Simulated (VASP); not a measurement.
Write the native input for VASP 6.6.1 that does the following.

| Item | Value |
| --- | --- |
| Task | relaxation of cell and atoms |
| Functional | PBEsol |
| Dispersion | D3(BJ) |
| Potentials or basis | VASP PAW PBE potentials, release 64 (P) |
| Cutoff | 500 eV |
| k mesh | 24 × 24 × 24 |
| Occupations | gaussian, width 0.1 eV |
| Spin | no spin polarisation |
| Target pressure | 200 GPa |
| Dipole correction | no |
| Further INCAR settings | ALGO = Normal; EDIFF = 1e-07; IBRION = 2; EDIFFG = -0.002; NSW = 100; ISIF = 3 |

The structure of P lies in POSCAR:

```
P
1.0
   -1.2363611612      1.2363611612      1.2363611612
    1.2363611612     -1.2363611612      1.2363611612
    1.2363611612      1.2363611612     -1.2363611612
P
1
Direct
    0.0000000000      0.0000000000      0.0000000000
```

This isn't the form of P at room conditions, which is orthorhombic.

These files were run (other wordings do the same):

INCAR

```
ALGO = Normal
EDIFF = 1E-7
EDIFFG = -0.002
ENCUT = 500
GGA = PS
GGA_COMPAT = F
IBRION = 2
ISIF = 3
ISMEAR = 0
IVDW = 12
LASPH = T
LCHARG = F
LREAL = F
LWAVE = F
NELM = 120
NELMIN = 4
NSW = 100
PREC = Accurate
PSTRESS = 2000.0
SIGMA = 0.1
```

KPOINTS

```
k-points
0
Gamma
  24 24 24
```

Potentials or basis: VASP PAW PBE potentials, release 64 (P).

The run is started by

```bash
$ cat potpaw_PBE.64/P/POTCAR > POTCAR
$ mpirun -np 1 vasp_std > vasp.out
```

Results of the run:

The relaxed volume is 7.56 Å³/atom. The relaxed cell is a = 2.141 Å, b = 2.141 Å, c = 2.141 Å, α = 109.47°, β = 109.47°, γ = 109.47°. The space group after relaxing (to 0.1 Å) is Im-3m (No. 229) and the energy change on relaxing (the run minimises the enthalpy) is +3.5 meV/atom. The ionic steps are 3 and the pressure after relaxing is 200.0 GPa. The band gap on the k mesh is zero (an odd number of electrons rules out a gap without spin polarisation). The dispersion energy per atom is -0.759 eV.

Caveat: the cell is relaxed towards a set pressure, so the run minimises the enthalpy, not the energy; the PAW data sets were made with another functional, which shifts forces and pressure a little; an odd number of electrons without spin polarisation forces a metal; a magnetic or distorted state may lie lower.

It took 13 s on 1 thread of Intel(R) Xeon(R) Processor (Emerald Rapids) (shared host), peak memory 0.13 GiB.
